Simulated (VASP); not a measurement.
A run of VASP 6.6.1 is set up as follows.

The input POSCAR:

```
BMoPSeS
1.0
    3.2267302113      0.0000000000      0.0000000000
   -1.6133651056      2.7944303341      0.0000000000
    0.0000000000      0.0000000000     21.6000000000
S Mo Se B P
1 1 1 1 1
Direct
    0.6666666667      0.3333333333      0.3415259430
    0.3333333333      0.6666666667      0.4122137047
    0.6666666667      0.3333333333      0.4907240264
    0.3333333333      0.6666666667      0.6609731407
    0.0000000000      0.0000000000      0.6607668890
```

INCAR.step1

```
SYSTEM = BMoPSeS
ALGO = Normal
DIPOL = 0.5 0.5 0.513
EDIFF = 1E-5
ENCUT = 460
GGA = PE
GGA_COMPAT = .False.
IDIPOL = 3
ISMEAR = 0
LASPH = .True.
LCHARG = .False.
LDIPOL = .True.
LREAL = .False.
LWAVE = .True.
NBANDS = 25
NELM = 120
NELMDL = -8
PREC = Accurate
SIGMA = 0.04
```

INCAR.step2

```
SYSTEM = BMoPSeS
ALGO = Normal
DIPOL = 0.5 0.5 0.513
EDIFF = 1E-6
ENCUT = 460
GGA_COMPAT = .False.
IDIPOL = 3
ISIF = 2
ISMEAR = 0
ISTART = 1
LASPH = .True.
LCHARG = .False.
LDIPOL = .True.
LMIXTAU = .True.
LREAL = .False.
LWAVE = .False.
METAGGA = R2SCAN
NBANDS = 25
NELM = 120
PREC = Accurate
SIGMA = 0.04
```

The input KPOINTS:

```
k-points
0
Gamma
  12 12 1
  0 0 0
```

Potentials or basis: VASP PAW PBE potentials, release 64 (S, Mo_sv, Se, B, P).

Run with:

```console
$ cat potpaw_PBE.64/S/POTCAR potpaw_PBE.64/Mo_sv/POTCAR potpaw_PBE.64/Se/POTCAR potpaw_PBE.64/B/POTCAR potpaw_PBE.64/P/POTCAR > POTCAR
$ cp INCAR.step1 INCAR
$ mpirun -np 1 vasp_std > vasp.out
$ cp INCAR.step2 INCAR
$ mpirun -np 1 vasp_std > vasp.out
```

Q: Predict the band gap on the k mesh.

A: 1.01 eV.

Q: Estimate the largest force.

A: 0.047 eV/Å.

Forces on the atoms (eV/Å):
```
S    0.000  0.000 -0.003
Mo   0.000  0.000 -0.044
Se   0.000  0.000  0.047
B    0.000  0.000  0.002
P    0.000  0.000 -0.001
```

Caveat: the PAW data sets were made with another functional, which shifts forces and pressure a little.

Timing: the r2SCAN single point behind this (5 atoms in its input) needed 12 min (wall time) on one MPI rank of AMD EPYC 7R43 (Zen 3). The host was shared with other jobs, which can slow a run.
